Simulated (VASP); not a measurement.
# WS2 in VASP: single point with r2SCAN+rVV10

Aim: the single point of WS2 with r2SCAN+rVV10.

All numbers are computed with VASP 6.6.1; they aren't measurements. Logs are shortened: lines on timing, memory, paths and dates and some standing lists are left out, and cuts for length are marked.

### Step 1. The cell of the first run

The cell holds a slab with vacuum, 3 atoms: a = 3.174 Å, b = 3.174 Å, c = 21.340 Å, α = 90.00°, β = 90.00°, γ = 120.00°.

### Step 2. Single point, r2SCAN+rVV10

Contents of POSCAR:

```
WS2
1.0
    3.1741876638      0.0000000000      0.0000000000
   -1.5870938319      2.7489271532      0.0000000000
    0.0000000000      0.0000000000     21.3400000000
S W
2 1
Direct
    0.6666666667      0.3333333333      0.3441647912
    0.6666666667      0.3333333333      0.4905419584
    0.3333333333      0.6666666667      0.4173281476
```

Contents of INCAR.step1:

```
PREC = Accurate
ENCUT = 440
ISMEAR = 0
SIGMA = 0.04
LREAL = F
LASPH = T
NELM = 120
LDIPOL = T
IDIPOL = 3
DIPOL = 0.5 0.5 0.417
NBANDS = 20
GGA = PE
ALGO = Normal
EDIFF = 1E-5
LWAVE = T
LCHARG = F
GGA_COMPAT = F
NELMDL = -8
```

Contents of INCAR.step2:

```
PREC = Accurate
ENCUT = 440
EDIFF = 1E-6
ISMEAR = 0
SIGMA = 0.04
LREAL = F
LASPH = T
NELM = 120
ALGO = Normal
ISIF = 2
LWAVE = F
LCHARG = F
LDIPOL = T
IDIPOL = 3
DIPOL = 0.5 0.5 0.417
METAGGA = R2SCAN
LMIXTAU = T
LUSE_VDW = T
IVDW_NL = 2
BPARAM = 11.95
CPARAM = 0.0093
NBANDS = 20
ISTART = 1
GGA_COMPAT = F
```

Contents of KPOINTS:

```
Automatic mesh
0
Gamma
  12 12 1
```

Potentials or basis: VASP PAW PBE potentials, release 64 (S, W_sv).

Launch:

```bash
$ cat potpaw_PBE.64/S/POTCAR potpaw_PBE.64/W_sv/POTCAR > POTCAR
$ cp INCAR.step1 INCAR
$ mpirun -np 1 vasp_std > vasp.out
$ cp INCAR.step2 INCAR
$ mpirun -np 1 vasp_std > vasp.out
```

OUTCAR:

```text
PREC = Accurate
   ENCUT = 440
   EDIFF = 1E-6
   ISMEAR = 0
   LREAL = F
   LASPH = T
   NELM = 120
   ISIF = 2
   METAGGA = R2SCAN
   IVDW_NL = 2
   BPARAM = 11.95
   ISTART = 1

 ion  position               nearest neighbor table
   1  0.667  0.333  0.344-   3 2.41   3 2.41   3 2.41
   2  0.667  0.333  0.491-   3 2.41   3 2.41   3 2.41
   3  0.333  0.667  0.417-   1 2.41   1 2.41   1 2.41   2 2.41   2 2.41   2 2.41

  LATTYP: Found a hexagonal cell.
 ALAT       =     3.1741876638
 C/A-ratio  =     6.7229799433

  Lattice vectors:

 A1 = (   3.1741876638,   0.0000000000,   0.0000000000)
 A2 = (  -1.5870938319,   2.7489271532,   0.0000000000)
 A3 = (   0.0000000000,   0.0000000000,  21.3400000000)

Analysis of symmetry for initial positions (statically):
=====================================================================
 Subroutine PRICEL returns:
 Original cell was already a primitive cell.

 Routine SETGRP: Setting up the symmetry group for a
 hexagonal supercell.

 Subroutine GETGRP returns: Found  6 space group operations
 (whereof  6 operations were pure point group operations)
 out of a pool of 24 trial point group operations.

The static configuration has the point symmetry C_3v.

Analysis of symmetry for dynamics (positions and initial velocities):
=====================================================================
 Subroutine PRICEL returns:
 Original cell was already a primitive cell.

 Routine SETGRP: Setting up the symmetry group for a
 hexagonal supercell.

 Subroutine GETGRP returns: Found  6 space group operations
 (whereof  6 operations were pure point group operations)
 out of a pool of 24 trial point group operations.

The dynamic configuration has the point symmetry C_3v.

 Subroutine INISYM returns: Found  6 space group operations
 (whereof  6 operations are pure point group operations),
 and found     1 'primitive' translations

----------------------------------------------------------------------------------------

                                     Primitive cell

  volume of cell :     186.2045

  direct lattice vectors                    reciprocal lattice vectors
     3.174187664  0.000000000  0.000000000     0.315041234  0.181889142  0.000000000
    -1.587093832  2.748927153  0.000000000     0.000000000  0.363778283  0.000000000
     0.000000000  0.000000000 21.340000000     0.000000000  0.000000000  0.046860356

  length of vectors
     3.174187664  3.174187664 21.340000000     0.363778283  0.363778283  0.046860356

  position of ions in fractional coordinates (direct lattice)
     0.666666667  0.333333333  0.344164791
     0.666666667  0.333333333  0.490541958
     0.333333333  0.666666667  0.417328148

  ion indices of the primitive-cell ions
   primitive index   ion index
                 1           1
                 2           2
                 3           3

----------------------------------------------------------------------------------------

 KPOINTS: Automatic mesh

Automatic generation of k-mesh.
 Grid dimensions read from file:
 generate k-points for:   12   12    1

 Generating k-lattice:

  Cartesian coordinates                     Fractional coordinates (reciprocal lattice)
     0.026253436  0.015157428  0.000000000     0.083333333  0.000000000  0.000000000
     0.000000000  0.030314857  0.000000000     0.000000000  0.083333333  0.000000000
     0.000000000  0.000000000  0.046860356     0.000000000  0.000000000  1.000000000

  Length of vectors
     0.030314857  0.030314857  0.046860356

  Shift w.r.t. Gamma in fractional coordinates (k-lattice)
     0.000000000  0.000000000  0.000000000

 Subroutine IBZKPT returns following result:
 ===========================================

 Found     19 irreducible k-points:

 Following reciprocal coordinates:
            Coordinates               Weight
  0.000000  0.000000  0.000000      1.000000
  0.083333  0.000000  0.000000      6.000000
  0.166667  0.000000  0.000000      6.000000
  0.250000 -0.000000  0.000000      6.000000
  0.333333  0.000000  0.000000      6.000000
  0.416667  0.000000  0.000000      6.000000
[... 11 lines left out ...]
  0.333333  0.250000  0.000000     12.000000
  0.333333  0.333333  0.000000      2.000000
   k-points           NKPTS =     19   k-points in BZ     NKDIM =     19   number of bands    NBANDS=     20
   number of dos      NEDOS =    301   number of ions     NIONS =      3
   total plane-waves  NPLWV =  86400
   dimension x,y,z NGX =    24 NGY =   24 NGZ =  150
   dimension x,y,z NGXF=    48 NGYF=   48 NGZF=  300
   ions per type =               2   1
   NGX,Y,Z   is equivalent  to a cutoff of  12.57, 12.57, 11.69 a.u.
   NGXF,Y,Z  is equivalent  to a cutoff of  25.14, 25.14, 23.37 a.u.
 SYSTEM =  unknown system
   PREC   = accura    normal or accurate (medium, high low for compatibility)
   ISTART =      1    job   : 0-new  1-cont  2-samecut
   ICHARG =      0    charge: 1-file 2-atom 10-const
   ISPIN  =      1    spin polarized calculation?
   LNONCOLLINEAR =      F non collinear calculations
   LSORBIT =      F    spin-orbit coupling
   LASPH  =      T    aspherical Exc in radial PAW
   ENCUT  =  440.0 eV  32.34 Ry    5.69 a.u.   5.43  5.43 36.50*2*pi/ulx,y,z
   NELM   =    120;   NELMIN=  2; NELMDL=  0     # of ELM steps
   EDIFF  = 0.1E-05   stopping-criterion for ELM
   LREAL  =      F    real-space projection
   EDIFFG = 0.1E-04   stopping-criterion for IOM
   NSW    =      0    number of steps for IOM
   IBRION =     -1    ionic relax: 0-MD 1-quasi-New 2-CG
   NFREE  =      0    steps in history (QN), initial steepest desc. (CG)
   ISIF   =      2    stress and relaxation
   ISYM   =      2    0-nonsym 1-usesym 2-fastsym
   POTIM  = 0.5000    time-step for ionic-motion
   TEBEG  =    0.0;   TEEND  =   0.0 temperature during run
   PSTRESS=    0.0 pullay stress
   NELECT =      26.0000    total number of electrons
   NUPDOWN=      -1.0000    fix difference up-down
   EMIN   =  10.00;   EMAX   =-10.00  energy-range for DOS
   EFERMI =   0.00;   METHOD = LEGACY
   ISMEAR =     0;   SIGMA  =   0.04  broadening in eV -4-tet -1-fermi 0-gaus
   EFERMI_NEDOS =   21; number of points for ismear=-14 and -15
   IALGO  =     38    algorithm
   IMIX   =      4    mixing-type and parameters
     AMIX     =   0.40;   BMIX     =  1.00
     AMIX_MAG =   1.60;   BMIX_MAG =  1.00
  volume/ion in A,a.u.               =      62.07       418.86
  Fermi-wavevector in a.u.,A,eV,Ry     =   0.849316  1.604974  9.814390  0.721337
  Thomas-Fermi vector in A             =   1.965117
   LORBIT       =      0    0 simple, 1 ext, 2 COOP (PROOUT), +10 PAW based schemes
   METAGGA = R2SCAN    functional components
   LHFCALC =     F    Hartree Fock is set to
   AEXX    =    0.0000 exact exchange contribution
   IVDW_NL    =     2    kernel type
   BPARAM     =11.9500
   IVDW    =     0    specifies the selected vdW correction
   LEPSILON=     F    determine dielectric tensor
   LRPA    =     F    only Hartree local field effects (RPA)
 non-spin polarized calculation
 Gauss-broadening in eV      SIGMA  =   0.04
  energy-cutoff  :      440.00
  volume of cell :      186.20
 maximum number of plane-waves:      3997
 NGX is ok and might be reduce to    24
   NGX = 11   NGY = 11   NGZ = 73

 number of electron      25.9999999 magnetization

 dipolmoment           0.000000      0.000000     -0.000022 electrons x Angstroem

 Free energy of the ion-electron system (eV)
  ---------------------------------------------------
  ext. energy  EPLUGINS =         0.00000000
  ---------------------------------------------------
  free energy    TOTEN  =       -69.39184578 eV

  energy without entropy =      -69.39184578  energy(sigma->0) =      -69.39184578

 E-fermi :  -1.8995     XC(G=0):  -3.6770

 val. band max:       -2.3226531796   @ k =   0.3333   0.3333   0.0000
 cond. band min:      -0.3621399694   @ k =   0.3333   0.3333   0.0000
 fundamental gap:      1.9605132102
 Fermi energy:        -1.8995257315

 k-point     1 :       0.0000    0.0000    0.0000
  band No.  band energies     occupation
      1     -78.2567      2.00000
      2     -41.8511      2.00000
      3     -41.6881      2.00000
      4     -41.6881      2.00000
      5     -17.8265      2.00000
      6     -16.0878      2.00000
[... 12 lines left out ...]
     19       3.6328      0.00000
     20       3.7338      0.00000

 k-point     2 :       0.0833    0.0000    0.0000
  band No.  band energies     occupation
      1     -78.2554      2.00000
      2     -41.8464      2.00000
      3     -41.7133      2.00000
      4     -41.6939      2.00000
      5     -17.7061      2.00000
      6     -16.0447      2.00000
[... 12 lines left out ...]
     19       3.7717      0.00000
     20       4.0685      0.00000

 k-point     3 :       0.1667    0.0000    0.0000
  band No.  band energies     occupation
      1     -78.2517      2.00000
      2     -41.8338      2.00000
      3     -41.7815      2.00000
      4     -41.7098      2.00000
      5     -17.3634      2.00000
      6     -15.9225      2.00000
[... 12 lines left out ...]
     19       4.1780      0.00000
     20       4.6508      0.00000

 k-point     4 :       0.2500   -0.0000    0.0000
  band No.  band energies     occupation
      1     -78.2468      2.00000
      2     -41.8735      2.00000
      3     -41.8164      2.00000
      4     -41.7314      2.00000
      5     -16.8548      2.00000
      6     -15.7433      2.00000
[... 12 lines left out ...]
     19       4.8123      0.00000
     20       5.2568      0.00000

 k-point     5 :       0.3333    0.0000    0.0000
  band No.  band energies     occupation
      1     -78.2418      2.00000
      2     -41.9641      2.00000
      3     -41.7990      2.00000
      4     -41.7528      2.00000
      5     -16.2805      2.00000
      6     -15.5469      2.00000
[... 12 lines left out ...]
     19       5.4964      0.00000
     20       5.5398      0.00000

 k-point     6 :       0.4167    0.0000    0.0000
  band No.  band energies     occupation
      1     -78.2382      2.00000
      2     -42.0296      2.00000
      3     -41.7862      2.00000
      4     -41.7685      2.00000
      5     -15.7974      2.00000
      6     -15.3895      2.00000
[... 12 lines left out ...]
     19       5.7600      0.00000
     20       5.9383      0.00000

 k-point     7 :       0.5000   -0.0000    0.0000
  band No.  band energies     occupation
      1     -78.2368      2.00000
      2     -42.0534      2.00000
      3     -41.7815      2.00000
      4     -41.7742      2.00000
      5     -15.6016      2.00000
      6     -15.3285      2.00000
[... 12 lines left out ...]
     19       5.8579      0.00000
     20       6.2045      0.00000
[... 162 lines left out ...]
 k-point    15 :       0.3333    0.1667    0.0000
  band No.  band energies     occupation
      1     -78.2369      2.00000
      2     -42.0078      2.00000
      3     -41.8216      2.00000
      4     -41.7816      2.00000
      5     -15.6250      2.00000
      6     -15.3087      2.00000
[... 12 lines left out ...]
     19       6.4974      0.00000
     20       6.7513      0.00000

 k-point    16 :       0.4167    0.1667    0.0000
  band No.  band energies     occupation
      1     -78.2357      2.00000
      2     -42.0236      2.00000
      3     -41.8316      2.00000
      4     -41.7775      2.00000
      5     -15.4528      2.00000
      6     -15.2498      2.00000
[... 12 lines left out ...]
     19       6.8057      0.00000
     20       7.4588      0.00000

 k-point    17 :       0.2500    0.2500    0.0000
  band No.  band energies     occupation
      1     -78.2368      2.00000
      2     -41.9861      2.00000
      3     -41.8439      2.00000
      4     -41.7816      2.00000
      5     -15.6327      2.00000
      6     -15.3020      2.00000
[... 12 lines left out ...]
     19       6.1987      0.00000
     20       6.7808      0.00000

 k-point    18 :       0.3333    0.2500    0.0000
  band No.  band energies     occupation
      1     -78.2350      2.00000
      2     -41.9904      2.00000
      3     -41.8807      2.00000
      4     -41.7752      2.00000
      5     -15.3666      2.00000
      6     -15.2017      2.00000
[... 12 lines left out ...]
     19       5.8696      0.00000
     20       7.4156      0.00000

 k-point    19 :       0.3333    0.3333    0.0000
  band No.  band energies     occupation
      1     -78.2344      2.00000
      2     -41.9613      2.00000
      3     -41.9251      2.00000
      4     -41.7729      2.00000
      5     -15.2699      2.00000
      6     -15.1591      2.00000
[... 12 lines left out ...]
     19       5.1455      0.00000
     20       7.6223      0.00000

------------------------ aborting loop because EDIFF is reached ----------------------------------------

 vacuum level on the upper side and lower side of the slab       (xc-potential included)         0.111         0.112

  FORCE on cell =-STRESS in cart. coord.  units (eV):
  Direction    XX          YY          ZZ          XY          YZ          ZX
  --------------------------------------------------------------------------------------
  -------------------------------------------------------------------------------------
  Total       -0.0180018     -0.0180018      0.0353077      0.0000000      0.0000000     -0.0000000
  in kB       -0.1548947     -0.1548947      0.3038013      0.0000000      0.0000000     -0.0000000
  external PRESSURE =      -0.0019961 kB  Pullay stress =       0.0000000 kB

 VOLUME and BASIS-vectors are now :
 -----------------------------------------------------------------------------
  energy-cutoff  :      440.00
  volume of cell :      186.20
      direct lattice vectors                 reciprocal lattice vectors
     3.174187664  0.000000000  0.000000000     0.315041234  0.181889142  0.000000000
    -1.587093832  2.748927153  0.000000000     0.000000000  0.363778283  0.000000000
     0.000000000  0.000000000 21.340000000     0.000000000  0.000000000  0.046860356

 POSITION                                       TOTAL-FORCE (eV/Angst)
 -----------------------------------------------------------------------------------
      1.58709      0.91631      7.34448         0.000000     -0.000000     -0.029682
      1.58709      0.91631     10.46817        -0.000000      0.000000      0.010974
     -0.00000      1.83262      8.90578         0.000000     -0.000000      0.018707
 -----------------------------------------------------------------------------------
    total drift:                                0.000000      0.000000     -0.000653

  FREE ENERGIE OF THE ION-ELECTRON SYSTEM (eV)
  ---------------------------------------------------
  free  energy   TOTEN  =       -69.3918457751 eV

  energy  without entropy=      -69.3918457751  energy(sigma->0) =      -69.39184578

 vacuum level on the upper side and lower side of the slab         3.709         3.709
```

It took 11 min on 1 thread of AMD EPYC 7R13 (Zen 3), shared host; peak memory 0.6 GiB.

What came out:

```
Free energy            : -69.3918 eV
Largest force          : 0.030 eV/Å
Band gap on the k mesh : 1.96 eV
```

Forces on the atoms (eV/Å):
```
S    0.000  0.000 -0.030
S    0.000  0.000  0.011
W    0.000  0.000  0.019
```

Caveat: the PAW data sets were made with another functional, which shifts forces and pressure a little; spin-orbit coupling is left out, which moves the levels of the heavy elements.
